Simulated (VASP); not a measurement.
# La2Si2NiO2 (an interface model) in VASP: further runs, part 2 of 2

VASP 6.6.1. Earlier steps stand in the parts before.

## Step 3: Single point, PBE

The input, INCAR:

```
SYSTEM = La2Si2NiO2
PREC = Accurate
ENCUT = 520
EDIFF = 1E-6
ISMEAR = 1
SIGMA = 0.1
LREAL = .False.
LASPH = .True.
NELM = 200
ALGO = Normal
ISIF = 2
LWAVE = .False.
LCHARG = .False.
LDIPOL = .True.
IDIPOL = 3
DIPOL = 0.5 0.5 0.505
GGA = PE
NBANDS = 35
GGA_COMPAT = .False.
LMAXMIX = 6
NELMDL = -8
```

The input, KPOINTS:

```
Automatic mesh
0
Gamma
  12 12 1
  0 0 0
```

The input, POSCAR:

```
La2Si2NiO2
1.0
    3.9524619128      0.0000000000      0.0000000000
   -1.9762309564      3.4229324240      0.0000000000
    0.0000000000      0.0000000000     19.3104678207
O La Si Ni
2 2 2 1
Direct
    0.3333333333      0.6666666667      0.3162946283
    0.0000000000      0.0000000000      0.4273859407
    0.6666666667      0.3333333333      0.3479869525
    0.3333333333      0.6666666667      0.5084356597
    1.0000000000      0.0000000000      0.6124198564
    0.3333333333      0.6666666667      0.6769243889
    0.6666666667      0.3333333333      0.6423915607
```

Potentials or basis: VASP PAW PBE potentials, release 64 (O, La, Si, Ni).

The run is started by

```
$ cat potpaw_PBE.64/O/POTCAR potpaw_PBE.64/La/POTCAR potpaw_PBE.64/Si/POTCAR potpaw_PBE.64/Ni/POTCAR > POTCAR
$ mpirun -np 1 vasp_std > vasp.out
```

OUTCAR:

```text
SYSTEM = La2Si2NiO2
   PREC = Accurate
   ENCUT = 520
   EDIFF = 1E-6
   ISMEAR = 1
   LREAL = .False.
   LASPH = .True.
   NELM = 200
   ISIF = 2
   GGA = PE
   NELMDL = -8

 ion  position               nearest neighbor table
   1  0.333  0.667  0.316-   3 2.36   3 2.36   3 2.36
   2  0.000  0.000  0.427-   3 2.75   3 2.75   3 2.75   4 2.77   4 2.77   4 2.77
   3  0.667  0.333  0.348-   1 2.36   1 2.36   1 2.36   2 2.75   2 2.75   2 2.75
   4  0.333  0.667  0.508-   2 2.77   2 2.77   2 2.77   5 3.04   5 3.04   5 3.04   6 3.25
   5  0.000  0.000  0.612-   7 2.35   7 2.35   7 2.35   6 2.60   6 2.60   6 2.60   4 3.04   4 3.04
                             4 3.04
   6  0.333  0.667  0.677-   7 2.38   7 2.38   7 2.38   5 2.60   5 2.60   5 2.60   4 3.25
   7  0.667  0.333  0.642-   5 2.35   5 2.35   5 2.35   6 2.38   6 2.38   6 2.38

  LATTYP: Found a hexagonal cell.
 ALAT       =     3.9524619128
 C/A-ratio  =     4.8856809368

  Lattice vectors:

 A1 = (   3.9524619128,   0.0000000000,   0.0000000000)
 A2 = (  -1.9762309564,   3.4229324240,   0.0000000000)
 A3 = (   0.0000000000,   0.0000000000,  19.3104678207)

Analysis of symmetry for initial positions (statically):
=====================================================================
 Subroutine PRICEL returns:
 Original cell was already a primitive cell.

 Routine SETGRP: Setting up the symmetry group for a
 hexagonal supercell.

 Subroutine GETGRP returns: Found  6 space group operations
 (whereof  6 operations were pure point group operations)
 out of a pool of 24 trial point group operations.

The static configuration has the point symmetry C_3v.

Analysis of symmetry for dynamics (positions and initial velocities):
=====================================================================
 Subroutine PRICEL returns:
 Original cell was already a primitive cell.

 Routine SETGRP: Setting up the symmetry group for a
 hexagonal supercell.

[... 138 lines left out ...]
   LRPA    =     F    only Hartree local field effects (RPA)
 non-spin polarized calculation
 Methfessel and Paxton  Order N= 1 SIGMA  =   0.10
  energy-cutoff  :      520.00
  volume of cell :      261.25
 maximum number of plane-waves:      7077
 NGX is ok and might be reduce to    30
   NGX = 15   NGY = 15   NGZ = 71

 dipolmoment           0.000000      0.000000     -0.030056 electrons x Angstroem

 number of electron      51.9999986 magnetization

 dipolmoment           0.000000      0.000000      0.164922 electrons x Angstroem

 Free energy of the ion-electron system (eV)
  ---------------------------------------------------
  ext. energy  EPLUGINS =         0.00000000
  ---------------------------------------------------
  free energy    TOTEN  =       -47.65680662 eV

  energy without entropy =      -47.66172981  energy(sigma->0) =      -47.65844768

 E-fermi :   2.2168     XC(G=0):  -5.6599

 val. band max:        2.0761082671   @ k =   0.0833   0.0000   0.0000
 cond. band min:       2.2616010698   @ k =   0.5000   0.0000   0.0000
 fundamental gap:      0.1854928027
 Fermi energy:         2.2167960243

 k-point     1 :       0.0000    0.0000    0.0000
  band No.  band energies     occupation
      1     -30.8946      2.00000
      2     -30.7606      2.00000
      3     -16.6969      2.00000
      4     -16.1785      2.00000
      5     -14.4526      2.00000
      6     -14.2757      2.00000
[... 711 lines left out ...]
     34       4.0844     -0.00000
     35       4.1178     -0.00000

------------------------ aborting loop because EDIFF is reached ----------------------------------------

 vacuum level on the upper side and lower side of the slab       (xc-potential included)         0.960        -1.170

  FORCE on cell =-STRESS in cart. coord.  units (eV):
  Direction    XX          YY          ZZ          XY          YZ          ZX
  --------------------------------------------------------------------------------------
  -------------------------------------------------------------------------------------
  Total       -6.8315456     -6.8315456     -0.0784294      0.0000000      0.0000000     -0.0000000
  in kB      -41.8958244    -41.8958244     -0.4809839      0.0000000      0.0000000     -0.0000000
  external PRESSURE =     -28.0908776 kB  Pullay stress =       0.0000000 kB

 VOLUME and BASIS-vectors are now :
 -----------------------------------------------------------------------------
  energy-cutoff  :      520.00
  volume of cell :      261.25
      direct lattice vectors                 reciprocal lattice vectors
     3.952461913  0.000000000  0.000000000     0.253006866  0.146073582  0.000000000
    -1.976230956  3.422932424  0.000000000     0.000000000  0.292147164  0.000000000
     0.000000000  0.000000000 19.310467821     0.000000000  0.000000000  0.051785384

 POSITION                                       TOTAL-FORCE (eV/Angst)
 -----------------------------------------------------------------------------------
     -0.00000      2.28195      6.10780         0.000000     -0.000000      0.007204
      0.00000      0.00000      8.25302        -0.000000     -0.000000     -0.001593
      1.97623      1.14098      6.71979         0.000000      0.000000     -0.004458
     -0.00000      2.28195      9.81813         0.000000     -0.000000      0.005408
      0.00000      0.00000     11.82611        -0.000000      0.000000      0.007669
     -0.00000      2.28195     13.07173        -0.000000     -0.000000     -0.017849
      1.97623      1.14098     12.40488        -0.000000      0.000000      0.003619
 -----------------------------------------------------------------------------------
    total drift:                                0.000000     -0.000000      0.007621

  FREE ENERGIE OF THE ION-ELECTRON SYSTEM (eV)
  ---------------------------------------------------
  free  energy   TOTEN  =       -47.6568066191 eV

  energy  without entropy=      -47.6617298069  energy(sigma->0) =      -47.65844768

 vacuum level on the upper side and lower side of the slab         6.797         4.597
```

OSZICAR:

```text
N       E                     dE             d eps       ncg     rms          rms(c)
DAV:   1     0.642652171427E+03    0.64265E+03   -0.19759E+04  1330   0.166E+03
DAV:   2     0.162382981169E+03   -0.48027E+03   -0.44989E+03  1701   0.334E+02
DAV:   3    -0.151135694810E+02   -0.17750E+03   -0.17264E+03  1931   0.223E+02
[... 25 lines left out ...]
DAV:  29    -0.476567952103E+02   -0.23264E-04   -0.43400E-06  1636   0.135E-02    0.583E-03
DAV:  30    -0.476568022379E+02   -0.70277E-05   -0.22967E-06  1428   0.133E-02    0.275E-03
DAV:  31    -0.476568051021E+02   -0.28642E-05   -0.10618E-06  1356   0.910E-03    0.163E-03
DAV:  32    -0.476568064431E+02   -0.13410E-05   -0.81052E-07  1364   0.779E-03    0.812E-04
DAV:  33    -0.476568066191E+02   -0.17600E-06   -0.36436E-07  1220   0.642E-03
   1 F= -.47656807E+02 E0= -.47658448E+02  d E =0.492319E-02
```

stdout:

```text
POSCAR found type information on POSCAR O LaSiNi
 POSCAR found :  4 types and       7 ions
 scaLAPACK will be used
 LDA part: xc-table for (Slater+PW92), standard interpolation
 POSCAR, INCAR and KPOINTS ok, starting setup
 FFT: planning ... GRIDC
 FFT: planning ... GRID_SOFT
 FFT: planning ... GRID
 WAVECAR not read
 entering main loop
```

It took 11 min on 1 thread of Intel Xeon 8481C, shared host; peak memory 0.49 GiB.

Results:

```yaml
Free_energy: -47.6568 eV
Largest_force: 0.018 eV/Å
Band_gap_on_the_k_mesh: zero (bands 26 and 27 overlap by 0.36 eV)
```

Forces on the atoms (eV/Å):
```
O    0.000  0.000  0.007
O    0.000  0.000 -0.002
La   0.000  0.000 -0.004
La   0.000  0.000  0.005
Si   0.000  0.000  0.008
Si   0.000  0.000 -0.018
Ni   0.000  0.000  0.004
```

Caveat: spin-orbit coupling is left out, which moves the levels of the heavy elements.

The gap in the log of VASP goes by the Fermi energy; the results here count the filled bands.